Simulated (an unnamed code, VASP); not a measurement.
**Si16HF: VASP beside the unnamed code**

```xyz
18
Lattice="7.7351 0.0000 0.0000 0.0000 7.7351 0.0000 0.0000 0.0000 22.1115" Properties=species:S:1:pos:R:3 pbc="T T T"
Si    0.0000    1.9338    4.0000
Si    0.0000    5.8013    4.0000
Si    3.8675    1.9338    4.0000
Si    3.8675    5.8013    4.0000
Si    0.0000    0.0000    5.3674
Si    0.0000    3.8675    5.3674
Si    3.8675    0.0000    5.3674
Si    3.8675    3.8675    5.3674
Si    1.9338    0.0000    6.7705
Si    1.9338    3.8675    6.7705
Si    5.8013    0.0000    6.7705
Si    5.8013    3.8675    6.7705
Si    1.9338    1.9338    8.1115
Si    1.9338    5.8013    8.1115
Si    5.8013    1.9338    8.1115
Si    5.8013    5.8013    8.1115
F     1.4688    1.9338    9.8715
H     2.3988    1.9338    9.8715
```

Alike in both runs: task single point; functional PBE; k mesh 4 × 4 × 1; occupations gaussian, width 0.05 eV; no spin polarisation.

|  | VASP | unnamed code |
| --- | --- | --- |
| version | VASP 6.6.1 | unnamed code |
| potentials or method | VASP PAW PBE potentials, release 64 (Si, F, H) | scalar-relativistic, plane waves, PAW |
| plane-wave cutoff (eV) | 520 | 420 |
| valence electrons in the cell | 72 | 72 |

|  | VASP | unnamed code | unnamed code less VASP |
| --- | --- | --- | --- |
| gap on the k mesh at the Fermi level (eV) | none | none | - |
| rms of the force components (eV/Å) | 1.020 | 0.948 | -0.0726 |

Atom by atom the forces differ by 0.082 eV/Å (rms over components). A gap of «none» marks a metal or a gap that the smearing closes.

How long it took:

|  | VASP | unnamed code |
| --- | --- | --- |
| wall time | not given | 61 s |
| run on | 1 core | 1 thread |
| processor | virtual AMD Turin | Arm Neoverse V2 |
| launch command | `mpirun -np 1 vasp_std > vasp.out` | `dft run input.yaml --threads 1 --pin off --max-ram 3072MiB --backend cpu --events-out ev --progress --plain --runs-dir out` |

Each run was timed once on a host shared with other jobs, which can slow it. A run may also have computed things that aren't shown. The unnamed code was a development build.
